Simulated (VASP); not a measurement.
# ZrH (P4_2/mmc) in VASP: a series of runs

Runs on ZrH. Level: PBEsol. Tasks: electric field gradients, single point.

All numbers are computed with VASP 6.6.1; they aren't measurements. Logs are shortened: lines on timing, memory, paths and dates and some standing lists are left out, and cuts for length are marked.

### 1 The cell of the first run

It takes space group P4_2/mmc (No. 131, tetragonal). Conventional cell: a = 3.243 Å, b = 3.243 Å, c = 5.047 Å, α = 90.00°, β = 90.00°, γ = 90.00°. Within 2.7 Å of Zr (site symmetry mmm) lie 4 H at 2.05 Å. Within 2.7 Å of H (site symmetry -4m2) lie 4 Zr at 2.05 Å and 2 H at 2.52 Å.

### 2 Electric field gradients, PBEsol (zz strain of +2 %)

The input, INCAR:

```
SYSTEM = ZrH
PREC     = Accurate       ! precision mode
ENCUT    = 400            ! plane-wave cutoff, eV
EDIFF    = 1E-8           ! SCF threshold, eV
ISMEAR   = -1             ! smearing method
SIGMA    = 0.02           ! smearing width, eV
LREAL    = .FALSE.        ! projectors in reciprocal space
LASPH    = .TRUE.         ! aspherical terms in the spheres
NELM     = 120            ! most SCF steps
ALGO     = Normal         ! electronic algorithm
ISIF     = 2              ! what is computed and relaxed
LWAVE    = .FALSE.        ! write WAVECAR
LCHARG   = .FALSE.        ! write CHGCAR
GGA      = PS             ! functional
LEFG     = .TRUE.       
NBANDS   = 21             ! bands
GGA_COMPAT= .FALSE.
```

The input, KPOINTS:

```
regular mesh
0
G
  9 9 6
  0 0 0
```

The input, POSCAR:

```
ZrH
1.0
    3.2427916985      0.0000000000      0.0000000000
    0.0000000000      3.2427916985      0.0000000000
    0.0000000000      0.0000000000      5.0469600000
Zr H
2 2
Direct
    0.0000000000      0.5000000000      0.0000000000
    0.5000000000      0.0000000000      0.5000000000
    0.0000000000      0.0000000000      0.7500000000
    0.0000000000      0.0000000000      0.2500000000
```

Potentials or basis: VASP PAW PBE potentials, release 64 (Zr_sv, H).

Launch:

```
$ cat potpaw_PBE.64/Zr_sv/POTCAR potpaw_PBE.64/H/POTCAR > POTCAR
$ mpirun -np 1 vasp_std > vasp.out
```

OUTCAR:

```text
SYSTEM = ZrH
   PREC = Accurate
   ENCUT = 400
   EDIFF = 1E-8
   ISMEAR = -1
   LREAL = .FALSE.
   LASPH = .TRUE.
   NELM = 120
   ISIF = 2
   GGA = PS

 ion  position               nearest neighbor table
   1  0.000  0.500  0.000-   3 2.05   4 2.05   3 2.05   4 2.05   2 3.41   2 3.41   2 3.41   2 3.41
                             2 3.41   2 3.41   2 3.41   2 3.41
   2  0.500  0.000  0.500-   3 2.05   4 2.05   3 2.05   4 2.05   1 3.41   1 3.41   1 3.41   1 3.41
                             1 3.41   1 3.41   1 3.41   1 3.41
   3  0.000  0.000  0.750-   1 2.05   2 2.05   1 2.05   2 2.05
   4  0.000  0.000  0.250-   1 2.05   2 2.05   1 2.05   2 2.05

  LATTYP: Found a simple tetragonal cell.
 ALAT       =     3.2427916985
 C/A-ratio  =     1.5563626866

  Lattice vectors:

 A1 = (   3.2427916985,   0.0000000000,   0.0000000000)
 A2 = (   0.0000000000,   3.2427916985,   0.0000000000)
 A3 = (   0.0000000000,   0.0000000000,   5.0469600000)

Analysis of symmetry for initial positions (statically):
=====================================================================
 Subroutine PRICEL returns:
 Original cell was already a primitive cell.

 Routine SETGRP: Setting up the symmetry group for a
 simple tetragonal supercell.

 Subroutine GETGRP returns: Found 16 space group operations
 (whereof  8 operations were pure point group operations)
 out of a pool of 16 trial point group operations.

The static configuration has the point symmetry D_2h.
 The point group associated with its full space group is D_4h.

Analysis of symmetry for dynamics (positions and initial velocities):
=====================================================================
 Subroutine PRICEL returns:
 Original cell was already a primitive cell.

 Routine SETGRP: Setting up the symmetry group for a
 simple tetragonal supercell.

 Subroutine GETGRP returns: Found 16 space group operations
 (whereof  8 operations were pure point group operations)
 out of a pool of 16 trial point group operations.

The dynamic configuration has the point symmetry D_2h.
 The point group associated with its full space group is D_4h.

 Subroutine INISYM returns: Found 16 space group operations
[... 144 lines left out ...]
  ---------------------------------------------------
  free energy    TOTEN  =       -26.61404110 eV

  energy without entropy =      -26.61030005  energy(sigma->0) =      -26.61217057

 E-fermi :   7.8700     XC(G=0): -11.0739

 val. band max:        7.8629691880   @ k =   0.4444   0.3333   0.5000
 cond. band min:       7.8748874256   @ k =   0.1111   0.0000   0.1667
 fundamental gap:      0.0119182376
 Fermi energy:         7.8700085832

 k-point     1 :       0.0000    0.0000    0.0000
  band No.  band energies     occupation
      1     -40.9557      2.00000
      2     -40.8617      2.00000
      3     -19.3202      2.00000
      4     -18.8433      2.00000
      5     -18.8433      2.00000
      6     -18.6729      2.00000
[... 565 lines left out ...]
     20      13.4583      0.00000
     21      15.0793      0.00000

 [... further k-points ...]

------------------------ aborting loop because EDIFF is reached ----------------------------------------

  FORCE on cell =-STRESS in cart. coord.  units (eV):
  Direction    XX          YY          ZZ          XY          YZ          ZX
  --------------------------------------------------------------------------------------
  -------------------------------------------------------------------------------------
  Total       -1.7448624     -1.7448624     -1.6882409      0.0000000      0.0000000      0.0000000
  in kB      -52.6749110    -52.6749110    -50.9655873      0.0000000      0.0000000      0.0000000
  external PRESSURE =     -52.1051364 kB  Pullay stress =       0.0000000 kB

 VOLUME and BASIS-vectors are now :
 -----------------------------------------------------------------------------
  energy-cutoff  :      400.00
  volume of cell :       53.07
      direct lattice vectors                 reciprocal lattice vectors
     3.242791699  0.000000000  0.000000000     0.308376267  0.000000000  0.000000000
     0.000000000  3.242791699  0.000000000     0.000000000  0.308376267  0.000000000
     0.000000000  0.000000000  5.046960000     0.000000000  0.000000000  0.198139078

 POSITION                                       TOTAL-FORCE (eV/Angst)
 -----------------------------------------------------------------------------------
      0.00000      1.62140      0.00000         0.000000     -0.000000      0.000000
      1.62140      0.00000      2.52348         0.000000     -0.000000      0.000000
      0.00000      0.00000      3.78522         0.000000     -0.000000     -0.000000
      0.00000      0.00000      1.26174        -0.000000      0.000000      0.000000
 -----------------------------------------------------------------------------------
    total drift:                                0.000000      0.000000     -0.000000

  FREE ENERGIE OF THE ION-ELECTRON SYSTEM (eV)
  ---------------------------------------------------
  free  energy   TOTEN  =       -26.6140411006 eV

  energy  without entropy=      -26.6103000464  energy(sigma->0) =      -26.61217057

 Electric field gradients (V/A^2)
---------------------------------------------------------------------
 ion       V_xx      V_yy      V_zz      V_xy      V_xz      V_yz
---------------------------------------------------------------------
   1      75.851   -41.625   -34.226    -0.000    -0.000    -0.000
   2     -41.625    75.851   -34.226     0.000    -0.000     0.000
   3      -0.478    -0.478     0.957     0.000    -0.000    -0.000
   4      -0.478    -0.478     0.957     0.000    -0.000    -0.000
---------------------------------------------------------------------

 Electric field gradients after diagonalization (V/A^2)
 (convention: |V_zz| > |V_xx| > |V_yy|)
----------------------------------------------------------------------
 ion       V_xx      V_yy      V_zz     asymmetry (V_yy - V_xx)/ V_zz
----------------------------------------------------------------------
   1     -41.625   -34.226    75.851       0.098
   2     -41.625   -34.226    75.851       0.098
   3      -0.478    -0.478     0.957       0.000
   4      -0.478    -0.478     0.957       0.000
----------------------------------------------------------------------

           NMR quadrupolar parameters

 Cq : quadrupolar parameter    Cq=e*Q*V_zz/h
 eta: asymmetry parameters     (V_yy - V_xx)/ V_zz
 Q  : nuclear electric quadrupole moment in mb (millibarn)
----------------------------------------------------------------------
 ion       Cq(MHz)       eta       Q (mb)
----------------------------------------------------------------------
   1       0.183       0.098       1.000
   2       0.183       0.098       1.000
   3       0.002       0.000       1.000
   4       0.002       0.000       1.000
----------------------------------------------------------------------
```

It took 22 s on 1 thread of Intel Xeon (Emerald Rapids), shared host; peak memory 0.17 GiB.

Results:

| Property | Result |
| --- | --- |
| Free energy | -26.6140 eV |
| Pressure | -5.2 GPa |
| Band gap on the k mesh | zero (bands 13 and 14 overlap by 0.92 eV) |
| Largest electric field gradient by atom | Zr +75.9; H +1.0 V/Å² |

Electric field gradients, principal values (V/Å²):
```csv
atom,least,middle,greatest (by size)
1 Zr,-34.226,-41.625,75.851
2 Zr,-34.226,-41.625,75.851
3 H,-0.478,-0.478,0.957
4 H,-0.478,-0.478,0.957
```

Caveat: the cell differs from its parent crystal (zz strain of +2 %); the cell stands under tension; without QUAD_EFG the Cq values of the log hold for a quadrupole moment of 1 mb, not for the nuclei; the PAW data sets were made with another functional, which shifts forces and pressure a little.

### 3 Single point, PBEsol

This run uses another cell than the first one, of 13.01 Å³/atom.

POSCAR: that of step 2 with these lines changed.

```diff
@@ -4,3 +4,3 @@
     0.0000000000      3.2427916985      0.0000000000
-    0.0000000000      0.0000000000      5.0469600000
+    0.0000000000      0.0000000000      4.9480000000
 Zr H
```

The input, INCAR.step1:

```
SYSTEM = ZrH
ALGO = Normal
EDIFF = 1E-6
ENCUT = 520
GGA = PS
ISIF = 2
ISMEAR = -1
LASPH = .TRUE.
LCHARG = .TRUE.
LMAXMIX = 4
LREAL = .FALSE.
LWAVE = .FALSE.
NBANDS = 21
NELM = 100
PREC = Accurate
SIGMA = 0.02
```

The input, KPOINTS.step1:

```
k-points
0
G
  9 9 6
  0 0 0
```

The input, INCAR.step2:

```
SYSTEM = ZrH
ALGO = Normal
EDIFF = 1E-6
ENCUT = 520
GGA = PS
ICHARG = 11
ISIF = 2
ISMEAR = -5
LASPH = .TRUE.
LCHARG = .FALSE.
LMAXMIX = 4
LORBIT = 11
LREAL = .FALSE.
LWAVE = .FALSE.
NBANDS = 21
NEDOS = 2001
NELM = 100
PREC = Accurate
SIGMA = 0.02
```

The input, KPOINTS.step2:

```
k-points
0
G
  14 14 9
  0 0 0
```

Potentials or basis: VASP PAW PBE potentials, release 64 (Zr_sv, H).

Launch:

```
$ cat potpaw_PBE.64/Zr_sv/POTCAR potpaw_PBE.64/H/POTCAR > POTCAR
$ cp INCAR.step1 INCAR
$ cp KPOINTS.step1 KPOINTS
$ mpirun -np 1 vasp_std > vasp.out
$ cp INCAR.step2 INCAR
$ cp KPOINTS.step2 KPOINTS
$ mpirun -np 1 vasp_std > vasp.out
```

It took 74 s on 1 thread of Intel Xeon 8481C, shared host; peak memory 0.28 GiB.

It converged, with:

| Property | Result |
| --- | --- |
| Valence electrons inside the program's atomic spheres | Zr 9.77; H 0.60 |

Levels at points of the mesh, in eV from the Fermi level:
```csv
k point,band 10,band 11,band 12,band 13,band 14,band 15,band 16,band 17
"(0.00, 0.00, 0.00)",-3.48,-3.05,-2.92,0.01,0.64,0.64,2.27,3.31
"(0.50, 0.00, 0.00)",-5.42,-1.98,-0.76,-0.61,-0.28,1.63,1.88,2.22
"(0.50, 0.50, 0.00)",-3.91,-2.95,-2.95,-1.90,2.81,3.97,4.33,4.33
```

Caveat: the PAW data sets were made with another functional, which shifts forces and pressure a little.
